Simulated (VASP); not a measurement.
# Ba2BiSb2 (Immm) in VASP: notebook, part 2 of 2

VASP 6.6.1. Earlier steps stand in the parts before.

### Step 3. Single point, r2SCAN

This run uses another cell than the first one, of 37.34 Å³/atom.

POSCAR reads:

```
Ba2BiSb2
1.0
   -2.4086987947      3.8295471417      5.0606343005
    2.4086987947     -3.8295471417      5.0606343005
    2.4086987947      3.8295471417     -5.0606343005
Ba Sb Bi
2 2 1
Direct
    0.7200393539      0.2200393539      0.5000000000
    0.2799606461      0.7799606461      0.5000000000
    0.7022542321      0.5000000000      0.2022542321
    0.2977457679      0.5000000000      0.7977457679
    0.0000000000      0.0000000000      0.0000000000
```

INCAR.step1 reads:

```
PREC = Accurate ; ENCUT = 520
ISMEAR = -1 ; SIGMA = 0.1
LREAL = F ; LASPH = T
NELM = 60 ; NBANDS = 30
GGA = PE ; ALGO = Normal
EDIFF = 1E-4 ; LWAVE = T
LCHARG = F
```

INCAR.step2 reads:

```
PREC = Accurate ; ENCUT = 520
EDIFF = 1E-6 ; ISMEAR = -1
SIGMA = 0.1 ; LREAL = F
LASPH = T ; NELM = 60
ALGO = Normal ; ISIF = 2
LWAVE = F ; LCHARG = F
METAGGA = R2SCAN ; LMIXTAU = T
NBANDS = 30 ; ISTART = 1
```

KPOINTS reads:

```
regular mesh
0
Gamma
  6 6 6
```

Potentials or basis: VASP PAW PBE potentials, release 64 (Ba_sv, Sb, Bi_d).

Launch:

```
$ cat potpaw_PBE.64/Ba_sv/POTCAR potpaw_PBE.64/Sb/POTCAR potpaw_PBE.64/Bi_d/POTCAR > POTCAR
$ cp INCAR.step1 INCAR
$ mpirun -np 1 vasp_std > vasp.out
$ cp INCAR.step2 INCAR
$ mpirun -np 1 vasp_std > vasp.out
```

OUTCAR:

```text
PREC = Accurate
   ENCUT = 520
   EDIFF = 1E-6
   ISMEAR = -1
   LREAL = F
   LASPH = T
   NELM = 60
   ISIF = 2
   METAGGA = R2SCAN
   ISTART = 1

 ion  position               nearest neighbor table
   1  0.720  0.220  0.500-   3 3.63   4 3.63   3 3.63   4 3.63   3 3.64   4 3.64   5 3.72   5 3.72
                             2 4.45   2 4.56   2 4.56   2 4.56   2 4.56
   2  0.280  0.780  0.500-   3 3.63   4 3.63   3 3.63   4 3.63   4 3.64   3 3.64   5 3.72   5 3.72
                             1 4.45   1 4.56   1 4.56   1 4.56   1 4.56
   3  0.702  0.500  0.202-   4 3.10   5 3.32   5 3.32   1 3.63   1 3.63   2 3.63   2 3.63   1 3.64
                             2 3.64
   4  0.298  0.500  0.798-   3 3.10   5 3.32   5 3.32   1 3.63   2 3.63   2 3.63   1 3.63   2 3.64
                             1 3.64
   5  0.000  0.000  0.000-   4 3.32   3 3.32   4 3.32   3 3.32   2 3.72   1 3.72   1 3.72   2 3.72

  LATTYP: Found a body centered orthorhombic cell.
 ALAT       =     4.8173975894
 B/A-ratio  =     1.5898821181
 C/A-ratio  =     2.1009826183

  Lattice vectors:

 A1 = (  -2.4086987947,   3.8295471417,   5.0606343005)
 A2 = (   2.4086987947,  -3.8295471417,   5.0606343005)
 A3 = (   2.4086987947,   3.8295471417,  -5.0606343005)

Analysis of symmetry for initial positions (statically):
=====================================================================
 Subroutine PRICEL returns:
 Original cell was already a primitive cell.

 Routine SETGRP: Setting up the symmetry group for a
 body centered orthorhombic supercell.

 Subroutine GETGRP returns: Found  8 space group operations
 (whereof  8 operations were pure point group operations)
 out of a pool of  8 trial point group operations.

The static configuration has the point symmetry D_2h.

Analysis of symmetry for dynamics (positions and initial velocities):
=====================================================================
 Subroutine PRICEL returns:
 Original cell was already a primitive cell.

 Routine SETGRP: Setting up the symmetry group for a
[... 133 lines left out ...]
  volume/ion in A,a.u.               =      37.34       252.01
  Fermi-wavevector in a.u.,A,eV,Ry     =   1.018781  1.925216 14.121679  1.037914
  Thomas-Fermi vector in A             =   2.152258
   LORBIT       =      0    0 simple, 1 ext, 2 COOP (PROOUT), +10 PAW based schemes
   METAGGA = R2SCAN    functional components
   LHFCALC =     F    Hartree Fock is set to
   AEXX    =    0.0000 exact exchange contribution
   IVDW    =     0    specifies the selected vdW correction
   LEPSILON=     F    determine dielectric tensor
   LRPA    =     F    only Hartree local field effects (RPA)
 non-spin polarized calculation
  energy-cutoff  :      520.00
  volume of cell :      186.72
 maximum number of plane-waves:      5067
   NGX = 25   NGY = 25   NGZ = 25

 number of electron      44.9999995 magnetization

 Free energy of the ion-electron system (eV)
  ---------------------------------------------------
  ext. energy  EPLUGINS =         0.00000000
  ---------------------------------------------------
  free energy    TOTEN  =      -167.71863321 eV

  energy without entropy =     -167.65330905  energy(sigma->0) =     -167.68597113

 E-fermi :   4.6599     XC(G=0):  -9.4689

 val. band max:        4.6405001351   @ k =   0.5000  -0.3333   0.3333
 cond. band min:       4.6805047604   @ k =   0.5000   0.5000   0.5000
 fundamental gap:      0.0400046253
 Fermi energy:         4.6599154217

 k-point     1 :       0.0000    0.0000    0.0000
  band No.  band energies     occupation
      1     -24.4858      2.00000
      2     -24.4539      2.00000
      3     -18.6599      2.00000
      4     -18.6573      2.00000
      5     -18.5023      2.00000
      6     -18.4975      2.00000
[... 781 lines left out ...]
     29       8.6193      0.00000
     30       9.1151      0.00000

 [... further k-points ...]

------------------------ aborting loop because EDIFF is reached ----------------------------------------

  FORCE on cell =-STRESS in cart. coord.  units (eV):
  Direction    XX          YY          ZZ          XY          YZ          ZX
  --------------------------------------------------------------------------------------
  -------------------------------------------------------------------------------------
  Total        0.3216494      0.2362849      0.3626399      0.0000000      0.0000000      0.0000000
  in kB        2.7599328      2.0274572      3.1116544      0.0000000      0.0000000      0.0000000
  external PRESSURE =       2.6330148 kB  Pullay stress =       0.0000000 kB

 VOLUME and BASIS-vectors are now :
 -----------------------------------------------------------------------------
  energy-cutoff  :      520.00
  volume of cell :      186.72
      direct lattice vectors                 reciprocal lattice vectors
    -2.408698795  3.829547142  5.060634301     0.000000000  0.130563741  0.098801844
     2.408698795 -3.829547142  5.060634301     0.207580957  0.000000000  0.098801844
     2.408698795  3.829547142 -5.060634301     0.207580957  0.130563741  0.000000000

 POSITION                                       TOTAL-FORCE (eV/Angst)
 -----------------------------------------------------------------------------------
      0.00000      3.82955      2.22708        -0.000000     -0.000000     -0.001425
      2.40870     -0.00000      2.83356         0.000000     -0.000000      0.001425
     -0.00000      1.54908      5.06063        -0.000000      0.003164     -0.000000
      2.40870      2.28046      0.00000        -0.000000     -0.003164     -0.000000
      0.00000      0.00000      0.00000        -0.000000     -0.000000     -0.000000
 -----------------------------------------------------------------------------------
    total drift:                                0.000000      0.000000      0.000000

  FREE ENERGIE OF THE ION-ELECTRON SYSTEM (eV)
  ---------------------------------------------------
  free  energy   TOTEN  =      -167.7186332104 eV

  energy  without entropy=     -167.6533090516  energy(sigma->0) =     -167.68597113
```

OUTCAR.step1:

```text
PREC = Accurate
   ENCUT = 520
   ISMEAR = -1
   LREAL = F
   LASPH = T
[... 1028 lines left out ...]
      2.40870     -0.00000      2.83356        -0.000000      0.000000      0.022830
     -0.00000      1.54908      5.06063         0.000000      0.042100      0.000000
      2.40870      2.28046      0.00000         0.000000     -0.042100     -0.000000
      0.00000      0.00000      0.00000         0.000000     -0.000000      0.000000
 -----------------------------------------------------------------------------------
    total drift:                                0.000000      0.000000      0.000000

  FREE ENERGIE OF THE ION-ELECTRON SYSTEM (eV)
  ---------------------------------------------------
  free  energy   TOTEN  =       -20.1885874478 eV

  energy  without entropy=      -20.1173178444  energy(sigma->0) =      -20.15295265
```

Wall time 35 min (1 thread of Oxide Virtual Turin-like, shared host); peak memory 0.5 GiB.

Results:

```yaml
Free_energy: -167.7186 eV
Pressure: 0.3 GPa
Largest_force: 0.003 eV/Å
Band_gap_on_the_k_mesh: zero (an odd number of electrons rules out a gap without spin polarisation)
```

Forces in eV/Å, atoms in the order of the input:
```
Ba   0.000  0.000 -0.001
Ba   0.000  0.000  0.001
Sb   0.000  0.003  0.000
Sb   0.000 -0.003  0.000
Bi   0.000  0.000  0.000
```

Caveat: the PAW data sets were made with another functional, which shifts forces and pressure a little; spin-orbit coupling is left out, which moves the levels of the heavy elements.

The gap in the log of VASP goes by the Fermi energy; the results here count the filled bands.